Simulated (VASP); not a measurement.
Runs of VASP 6.6.1 on Nb. The structure is that of space group Im-3m (No. 229), or close to it. The cells are those of the table. 

| task | level | potentials or basis | cell | gap on the mesh (eV) | pressure (GPa) | relaxed volume (Å³/atom) |
| --- | --- | --- | --- | --- | --- | --- |
| relaxation of cell and atoms | PBEsol | VASP PAW PBE potentials, release 64 (Nb_sv) | relaxed from a = 2.858 Å, angles 109.5°, 1 atom | none | 0.0 | 17.46 |
| single point | LDA | VASP PAW LDA potentials, release 64 (Nb_sv) | a = 2.812 Å, angles 109.5°, 1 atom | none | -0.2 | - |
| relaxation of cell and atoms | LDA | VASP PAW LDA potentials, release 64 (Nb_sv) | relaxed from a = 2.858 Å, angles 109.5°, 1 atom | none | 0.0 | (a) |
| single point | PBEsol | VASP PAW PBE potentials, release 64 (Nb_sv) | a = 2.833 Å, angles 109.5°, 1 atom | none | -0.4 | - |

Alike in all rows: no spin polarisation; k mesh 16 × 16 × 16; cutoff (eV) 500; smearing fermi-dirac 0.05 eV.

Estimate the missing entries.

(a) 17.11.

Caveats: the PAW data sets were made with another functional, which shifts forces and pressure a little (at least some runs).

A k mesh can miss the band edges, and the runs leave out spin-orbit coupling on Nb.

A gap of «none» marks levels without a gap at the run's occupations.

Wall time of the runs: LDA single point, 20 s; LDA cell relaxation, 31 s; PBEsol single point, 40 s; PBEsol cell relaxation, 56 s. They ran on one MPI rank of Intel Xeon (Emerald Rapids) or Intel Xeon 8481C. Launch command: `mpirun -np 1 vasp_std > vasp.out`. The times give a sense of scale, and aren't a controlled comparison. The hosts were shared with other jobs.
